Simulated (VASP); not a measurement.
Input of a VASP 6.6.1 run:

INCAR

```
  ALGO = Normal
  EDIFF = 1E-6
  ENCUT = 600
  GGA = PE
  GGA_COMPAT = F
  ISIF = 2
  ISMEAR = 0
  LASPH = T
  LCHARG = F
  LREAL = F
  LWAVE = F
  NBANDS = 20
  NELM = 120
  PREC = Accurate
  SIGMA = 0.05
```

Contents of KPOINTS:

```
k-points
0
Gamma
  9 9 9
```

Contents of POSCAR:

```
Al2O3
1.0
    1.4897625081      0.8601147851      5.7295591699
   -1.4897625081      0.8601147851      5.7295591699
    0.0000000000     -1.7202295701      5.7295591699
Al O
2 3
Direct
    0.8070294660      0.8070294660      0.8070294660
    0.3067749884      0.3067749884      0.3067749884
    0.9718328400      0.9718328400      0.9718328400
    0.4178835505      0.4178835505      0.4178835505
    0.1934781351      0.1934781351      0.1934781351
```

Potentials or basis: VASP PAW PBE potentials, release 64 (Al, O).

Run with:

```bash
$ cat potpaw_PBE.64/Al/POTCAR potpaw_PBE.64/O/POTCAR > POTCAR
$ mpirun -np 1 vasp_std > vasp.out
```

Task: Estimate the band gap on the k mesh.

Result: 4.49 eV.

Task: Estimate the largest force.

Result: 0.142 eV/Å.

Task: Predict the pressure.

Result: 12.8 GPa.

Forces on the atoms (eV/Å):
```
Al   0.000  0.000 -0.014
Al   0.000  0.000 -0.017
O    0.000  0.000 -0.011
O    0.000  0.000 -0.100
O    0.000  0.000  0.142
```

Caveat: the cell differs from its parent crystal (atoms shifted along a free coordinate); the cell stands under pressure; an odd mesh through Γ misses points on the zone boundary, where band edges can lie.

The PBE single point behind this (5 atoms in its input) took 7.7 min of wall time on one MPI rank of Intel Xeon 8259CL. The host was shared, so the time is rough.
